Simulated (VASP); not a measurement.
# In2SbAs (P-4m2) in VASP: notebook

Runs on In2SbAs. Level: r2SCAN. Tasks: single point.

Program: VASP 6.6.1. These are calculated values, not measurements. Logs are shortened: lines on timing, memory, paths and dates and some standing lists are left out, and cuts for length are marked.

## (1) The cell of the first run

Symmetry: P-4m2, No. 115, tetragonal system. The conventional cell has a = 4.482 Å, b = 4.482 Å, c = 6.333 Å, α = 90.00°, β = 90.00°, γ = 90.00°. As (site symmetry -4m2) has 4 In at 2.68 Å within 3.5 Å. Within 3.5 Å of In (site symmetry 2mm) lie 2 As at 2.68 Å and 2 Sb at 2.81 Å. Sb (site symmetry -4m2) has 4 In at 2.81 Å within 3.7 Å.

## (2) Single point, r2SCAN

POSCAR reads:

```
In2SbAs
1.0
    4.4824182392      0.0000000000      0.0000000000
    0.0000000000      4.4824182392      0.0000000000
    0.0000000000      0.0000000000      6.3331213930
As In Sb
1 2 1
Direct
    0.0000000000      0.0000000000      0.0000000000
    0.0000000000      0.5000000000      0.7668656601
    0.5000000000      0.0000000000      0.2331343399
    0.5000000000      0.5000000000      0.5000000000
```

INCAR.step1 reads:

```
SYSTEM = In2SbAs
PREC     = Accurate       ! precision mode
ENCUT    = 520            ! plane-wave cutoff, eV
ISMEAR   = -1             ! smearing method
SIGMA    = 0.02           ! smearing width, eV
LREAL    = .False.        ! projectors in reciprocal space
LASPH    = .True.         ! aspherical terms in the spheres
NELM     = 100            ! most SCF steps
NBANDS   = 26             ! bands
GGA      = PE             ! functional
ALGO     = Normal         ! electronic algorithm
EDIFF    = 1E-4           ! SCF threshold, eV
LWAVE    = .True.         ! write WAVECAR
LCHARG   = .False.        ! write CHGCAR
```

INCAR.step2 reads:

```
SYSTEM = In2SbAs
PREC     = Accurate       ! precision mode
ENCUT    = 520            ! plane-wave cutoff, eV
EDIFF    = 1E-7           ! SCF threshold, eV
ISMEAR   = -1             ! smearing method
SIGMA    = 0.02           ! smearing width, eV
LREAL    = .False.        ! projectors in reciprocal space
LASPH    = .True.         ! aspherical terms in the spheres
NELM     = 100            ! most SCF steps
ALGO     = Normal         ! electronic algorithm
ISIF     = 2              ! what is computed and relaxed
LWAVE    = .False.        ! write WAVECAR
LCHARG   = .False.        ! write CHGCAR
METAGGA  = R2SCAN         ! meta-GGA
LMIXTAU  = .True.       
NBANDS   = 26             ! bands
ISTART   = 1
```

KPOINTS reads:

```
regular mesh
0
Gamma
  6 6 4
  0 0 0
```

Potentials or basis: VASP PAW PBE potentials, release 64 (As, In_d, Sb).

Run with:

```
> cat potpaw_PBE.64/As/POTCAR potpaw_PBE.64/In_d/POTCAR potpaw_PBE.64/Sb/POTCAR > POTCAR
> cp INCAR.step1 INCAR
> mpirun -np 1 vasp_std > vasp.out
> cp INCAR.step2 INCAR
> mpirun -np 1 vasp_std > vasp.out
```

OUTCAR:

```text
SYSTEM = In2SbAs
   PREC = Accurate
   ENCUT = 520
   EDIFF = 1E-7
   ISMEAR = -1
   LREAL = .False.
   LASPH = .True.
   NELM = 100
   ISIF = 2
   METAGGA = R2SCAN
   ISTART = 1

 ion  position               nearest neighbor table
   1  0.000  0.000  0.000-   2 2.68   3 2.68   2 2.68   3 2.68
   2  0.000  0.500  0.767-   1 2.68   1 2.68   4 2.81   4 2.81
   3  0.500  0.000  0.233-   1 2.68   1 2.68   4 2.81   4 2.81
   4  0.500  0.500  0.500-   2 2.81   3 2.81   3 2.81   2 2.81

  LATTYP: Found a simple tetragonal cell.
 ALAT       =     4.4824182392
 C/A-ratio  =     1.4128805156

  Lattice vectors:

 A1 = (   4.4824182392,   0.0000000000,   0.0000000000)
 A2 = (   0.0000000000,   4.4824182392,   0.0000000000)
 A3 = (   0.0000000000,   0.0000000000,   6.3331213930)

Analysis of symmetry for initial positions (statically):
=====================================================================
 Subroutine PRICEL returns:
 Original cell was already a primitive cell.

 Routine SETGRP: Setting up the symmetry group for a
 simple tetragonal supercell.

 Subroutine GETGRP returns: Found  8 space group operations
 (whereof  8 operations were pure point group operations)
 out of a pool of 16 trial point group operations.

The static configuration has the point symmetry D_2d.

Analysis of symmetry for dynamics (positions and initial velocities):
=====================================================================
 Subroutine PRICEL returns:
 Original cell was already a primitive cell.

 Routine SETGRP: Setting up the symmetry group for a
 simple tetragonal supercell.

 Subroutine GETGRP returns: Found  8 space group operations
 (whereof  8 operations were pure point group operations)
 out of a pool of 16 trial point group operations.

The dynamic configuration has the point symmetry D_2d.

 Subroutine INISYM returns: Found  8 space group operations
 (whereof  8 operations are pure point group operations),
 and found     1 'primitive' translations

----------------------------------------------------------------------------------------

                                     Primitive cell

  volume of cell :     127.2455

  direct lattice vectors                    reciprocal lattice vectors
     4.482418239  0.000000000  0.000000000     0.223093863  0.000000000  0.000000000
     0.000000000  4.482418239  0.000000000     0.000000000  0.223093863  0.000000000
     0.000000000  0.000000000  6.333121393     0.000000000  0.000000000  0.157900021

  length of vectors
     4.482418239  4.482418239  6.333121393     0.223093863  0.223093863  0.157900021

  position of ions in fractional coordinates (direct lattice)
     0.000000000  0.000000000  0.000000000
     0.000000000  0.500000000  0.766865660
     0.500000000  0.000000000  0.233134340
     0.500000000  0.500000000  0.500000000

  ion indices of the primitive-cell ions
   primitive index   ion index
                 1           1
                 2           2
                 3           3
                 4           4

----------------------------------------------------------------------------------------

 KPOINTS: regular mesh

Automatic generation of k-mesh.
 Grid dimensions read from file:
 generate k-points for:    6    6    4

 Generating k-lattice:

  Cartesian coordinates                     Fractional coordinates (reciprocal lattice)
     0.037182310  0.000000000  0.000000000     0.166666667  0.000000000  0.000000000
     0.000000000  0.037182310  0.000000000     0.000000000  0.166666667  0.000000000
     0.000000000  0.000000000  0.039475005     0.000000000  0.000000000  0.250000000

  Length of vectors
     0.037182310  0.037182310  0.039475005

  Shift w.r.t. Gamma in fractional coordinates (k-lattice)
     0.000000000  0.000000000  0.000000000

 Subroutine IBZKPT returns following result:
 ===========================================

 Found     30 irreducible k-points:

 Following reciprocal coordinates:
            Coordinates               Weight
  0.000000  0.000000  0.000000      1.000000
  0.166667  0.000000  0.000000      4.000000
  0.333333  0.000000  0.000000      4.000000
  0.500000  0.000000  0.000000      2.000000
  0.166667  0.166667  0.000000      4.000000
  0.333333  0.166667  0.000000      8.000000
[... 16 lines left out ...]
  0.333333  0.000000  0.500000      4.000000
  0.500000  0.000000  0.500000      2.000000
 [... further k-points ...]
   k-points           NKPTS =     30   k-points in BZ     NKDIM =     30   number of bands    NBANDS=     26
   number of dos      NEDOS =    301   number of ions     NIONS =      4
   total plane-waves  NPLWV =  62208
   dimension x,y,z NGX =    36 NGY =   36 NGZ =   48
   dimension x,y,z NGXF=    72 NGYF=   72 NGZF=   96
   ions per type =               1   2   1
   NGX,Y,Z   is equivalent  to a cutoff of  13.35, 13.35, 12.60 a.u.
   NGXF,Y,Z  is equivalent  to a cutoff of  26.70, 26.70, 25.20 a.u.
 SYSTEM =  In2SbAs
   PREC   = accura    normal or accurate (medium, high low for compatibility)
   ISTART =      1    job   : 0-new  1-cont  2-samecut
   ICHARG =      0    charge: 1-file 2-atom 10-const
   ISPIN  =      1    spin polarized calculation?
   LNONCOLLINEAR =      F non collinear calculations
   LSORBIT =      F    spin-orbit coupling
   LASPH  =      T    aspherical Exc in radial PAW
   ENCUT  =  520.0 eV  38.22 Ry    6.18 a.u.   8.33  8.33 11.78*2*pi/ulx,y,z
   NELM   =    100;   NELMIN=  2; NELMDL=  0     # of ELM steps
   EDIFF  = 0.1E-06   stopping-criterion for ELM
   LREAL  =      F    real-space projection
   EDIFFG = 0.1E-05   stopping-criterion for IOM
   NSW    =      0    number of steps for IOM
   IBRION =     -1    ionic relax: 0-MD 1-quasi-New 2-CG
   NFREE  =      0    steps in history (QN), initial steepest desc. (CG)
   ISIF   =      2    stress and relaxation
   ISYM   =      2    0-nonsym 1-usesym 2-fastsym
   POTIM  = 0.5000    time-step for ionic-motion
   TEBEG  =    0.0;   TEEND  =   0.0 temperature during run
   PSTRESS=    0.0 pullay stress
   NELECT =      36.0000    total number of electrons
   NUPDOWN=      -1.0000    fix difference up-down
   EMIN   =  10.00;   EMAX   =-10.00  energy-range for DOS
   EFERMI =   0.00;   METHOD = LEGACY
   ISMEAR =    -1;   SIGMA  =   0.02  broadening in eV -4-tet -1-fermi 0-gaus
   EFERMI_NEDOS =   21; number of points for ismear=-14 and -15
   IALGO  =     38    algorithm
   IMIX   =      4    mixing-type and parameters
     AMIX     =   0.40;   BMIX     =  1.00
     AMIX_MAG =   1.60;   BMIX_MAG =  1.00
  volume/ion in A,a.u.               =      31.81       214.67
  Fermi-wavevector in a.u.,A,eV,Ry     =   1.074719  2.030924 15.715005  1.155020
  Thomas-Fermi vector in A             =   2.210555
   LORBIT       =      0    0 simple, 1 ext, 2 COOP (PROOUT), +10 PAW based schemes
   METAGGA = R2SCAN    functional components
   LHFCALC =     F    Hartree Fock is set to
   AEXX    =    0.0000 exact exchange contribution
   IVDW    =     0    specifies the selected vdW correction
   LEPSILON=     F    determine dielectric tensor
   LRPA    =     F    only Hartree local field effects (RPA)
 non-spin polarized calculation
  energy-cutoff  :      520.00
  volume of cell :      127.25
 maximum number of plane-waves:      3454
 NGX is ok and might be reduce to    36
   NGX = 17   NGY = 17   NGZ = 23

 number of electron      36.0000011 magnetization

 Free energy of the ion-electron system (eV)
  ---------------------------------------------------
  ext. energy  EPLUGINS =         0.00000000
  ---------------------------------------------------
  free energy    TOTEN  =       -86.71720305 eV

  energy without entropy =      -86.71673468  energy(sigma->0) =      -86.71696887

 E-fermi :   4.3621     XC(G=0):  -9.2909

 val. band max:        4.3598012322   @ k =   0.0000   0.0000   0.0000
 cond. band min:       4.8762285091   @ k =   0.5000   0.0000   0.5000
 fundamental gap:      0.5164272769
 Fermi energy:         4.3620873004

 k-point     1 :       0.0000    0.0000    0.0000
  band No.  band energies     occupation
      1     -10.7495      2.00000
      2     -10.6303      2.00000
      3     -10.6303      2.00000
      4     -10.6241      2.00000
      5     -10.5686      2.00000
      6     -10.5686      2.00000
[... 18 lines left out ...]
     25      11.1621      0.00000
     26      13.2431      0.00000

 k-point     2 :       0.1667    0.0000    0.0000
  band No.  band energies     occupation
      1     -10.7432      2.00000
      2     -10.6430      2.00000
      3     -10.6265      2.00000
      4     -10.6181      2.00000
      5     -10.5754      2.00000
      6     -10.5726      2.00000
[... 18 lines left out ...]
     25      11.8892      0.00000
     26      12.1812      0.00000

 k-point     3 :       0.3333    0.0000    0.0000
  band No.  band energies     occupation
      1     -10.7319      2.00000
      2     -10.6684      2.00000
      3     -10.6162      2.00000
      4     -10.6088      2.00000
      5     -10.5843      2.00000
      6     -10.5829      2.00000
[... 18 lines left out ...]
     25      10.8130      0.00000
     26      11.0828      0.00000

 k-point     4 :       0.5000    0.0000    0.0000
  band No.  band energies     occupation
      1     -10.7265      2.00000
      2     -10.6818      2.00000
      3     -10.6072      2.00000
      4     -10.6062      2.00000
      5     -10.5921      2.00000
      6     -10.5860      2.00000
[... 18 lines left out ...]
     25       9.8837      0.00000
     26      10.0733      0.00000

 k-point     5 :       0.1667    0.1667    0.0000
  band No.  band energies     occupation
      1     -10.7398      2.00000
      2     -10.6599      2.00000
      3     -10.6174      2.00000
      4     -10.6111      2.00000
      5     -10.5843      2.00000
      6     -10.5695      2.00000
[... 18 lines left out ...]
     25      10.5996      0.00000
     26      11.1206      0.00000

 k-point     6 :       0.3333    0.1667    0.0000
  band No.  band energies     occupation
      1     -10.7364      2.00000
      2     -10.6842      2.00000
      3     -10.6061      2.00000
      4     -10.6005      2.00000
      5     -10.5901      2.00000
      6     -10.5716      2.00000
[... 427 lines left out ...]
 k-point    21 :       0.0000    0.0000    0.5000
  band No.  band energies     occupation
      1     -10.7180      2.00000
      2     -10.6628      2.00000
      3     -10.6117      2.00000
      4     -10.6117      2.00000
      5     -10.5883      2.00000
      6     -10.5883      2.00000
[... 18 lines left out ...]
     25      10.6402      0.00000
     26      10.6402      0.00000

 k-point    22 :       0.1667    0.0000    0.5000
  band No.  band energies     occupation
      1     -10.7174      2.00000
      2     -10.6652      2.00000
      3     -10.6128      2.00000
      4     -10.6119      2.00000
      5     -10.5920      2.00000
      6     -10.5903      2.00000
[... 18 lines left out ...]
     25       9.8146      0.00000
     26      10.2042      0.00000

 k-point    23 :       0.3333    0.0000    0.5000
  band No.  band energies     occupation
      1     -10.7215      2.00000
      2     -10.6755      2.00000
      3     -10.6123      2.00000
      4     -10.6116      2.00000
      5     -10.5942      2.00000
      6     -10.5930      2.00000
[... 18 lines left out ...]
     25      10.3933      0.00000
     26      11.2826      0.00000

 k-point    24 :       0.5000    0.0000    0.5000
  band No.  band energies     occupation
      1     -10.7258      2.00000
      2     -10.6822      2.00000
      3     -10.6126      2.00000
      4     -10.6101      2.00000
      5     -10.5963      2.00000
      6     -10.5911      2.00000
[... 18 lines left out ...]
     25      10.8310      0.00000
     26      11.4338      0.00000

 [... further k-points ...]

------------------------ aborting loop because EDIFF is reached ----------------------------------------

  FORCE on cell =-STRESS in cart. coord.  units (eV):
  Direction    XX          YY          ZZ          XY          YZ          ZX
  --------------------------------------------------------------------------------------
  -------------------------------------------------------------------------------------
  Total       -0.0016506     -0.0016506     -0.0033486      0.0000000      0.0000000      0.0000000
  in kB       -0.0207830     -0.0207830     -0.0421626      0.0000000      0.0000000      0.0000000
  external PRESSURE =      -0.0279095 kB  Pullay stress =       0.0000000 kB

 VOLUME and BASIS-vectors are now :
 -----------------------------------------------------------------------------
  energy-cutoff  :      520.00
  volume of cell :      127.25
      direct lattice vectors                 reciprocal lattice vectors
     4.482418239  0.000000000  0.000000000     0.223093863  0.000000000  0.000000000
     0.000000000  4.482418239  0.000000000     0.000000000  0.223093863  0.000000000
     0.000000000  0.000000000  6.333121393     0.000000000  0.000000000  0.157900021

 POSITION                                       TOTAL-FORCE (eV/Angst)
 -----------------------------------------------------------------------------------
      0.00000      0.00000      0.00000         0.000000     -0.000000      0.000000
      0.00000      2.24121      4.85665        -0.000000     -0.000000      0.000214
      2.24121      0.00000      1.47647         0.000000     -0.000000     -0.000214
      2.24121      2.24121      3.16656        -0.000000      0.000000      0.000000
 -----------------------------------------------------------------------------------
    total drift:                                0.000000      0.000000      0.000000

  FREE ENERGIE OF THE ION-ELECTRON SYSTEM (eV)
  ---------------------------------------------------
  free  energy   TOTEN  =       -86.7172030545 eV

  energy  without entropy=      -86.7167346842  energy(sigma->0) =      -86.71696887
```

It took 12 min on 1 thread of Intel Xeon 8259CL, shared host; peak memory 0.32 GiB.

What came out:

```
Free energy            : -86.7172 eV
Pressure               : 0.0 GPa
Band gap on the k mesh : zero (filled and empty bands touch)
```

Levels at points of the mesh, in eV from the Fermi level:
| k point | band 15 | band 16 | band 17 | band 18 | band 19 | band 20 | band 21 | band 22 |
| --- | --- | --- | --- | --- | --- | --- | --- | --- |
| (0.00, 0.00, 0.00) | -2.39 | -0.19 | -0.07 | 0.00 | 0.00 | 1.82 | 1.86 | 3.65 |
| (0.50, 0.00, 0.00) | -2.84 | -2.72 | -1.49 | -0.71 | 2.06 | 2.90 | 4.57 | 4.68 |
| (0.50, 0.50, 0.00) | -2.44 | -2.32 | -2.32 | -2.18 | 1.54 | 1.80 | 1.85 | 1.85 |
| (0.00, 0.00, 0.50) | -1.84 | -1.84 | -1.09 | -1.09 | 1.87 | 2.09 | 2.68 | 3.24 |
| (0.50, 0.00, 0.50) | -1.45 | -1.05 | -1.03 | -0.63 | 0.51 | 1.32 | 4.32 | 4.36 |
| (0.50, 0.50, 0.50) | -2.92 | -2.92 | -2.81 | -2.79 | 3.92 | 3.92 | 4.17 | 4.51 |

Caveat: semilocal functionals underestimate gaps, so a narrow gap can read as zero; the PAW data sets were made with another functional, which shifts forces and pressure a little; spin-orbit coupling is left out, which moves the levels of the heavy elements.

(Part 1 of 2 ends here.)
